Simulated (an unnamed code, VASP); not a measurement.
# Two plane-wave programs on Ni

```xyz
2
Lattice="0.0000 3.5171 3.5171 1.7586 0.0000 1.7586 1.7586 1.7586 0.0000" Properties=species:S:1:pos:R:3 pbc="T T T"
Ni    0.0000    0.0000    0.0000
Ni    0.0000    1.7586    1.7586
```

Alike in both runs: task single point; functional r2SCAN; k mesh 7 × 14 × 14; occupations fermi-dirac, width 0.1 eV; no spin polarisation.

|  | VASP | unnamed code |
| --- | --- | --- |
| version | VASP 6.6.1 | unnamed code |
| potentials or method | VASP PAW PBE potentials, release 64 (Ni) | PAW, plane waves, scalar-relativistic |
| plane-wave cutoff (eV) | 660 | 500 |
| valence electrons in the cell | 20 | 36 |

|  | VASP | unnamed code | unnamed code less VASP |
| --- | --- | --- | --- |
| pressure (GPa) | -8.5 | -9.0 | -0.51 |

VASP's potentials were made for PBE, not for r2SCAN. VASP's potentials hold 20 valence electrons a cell and the unnamed code's 36, so a difference there can come from the potentials and not from the codes.
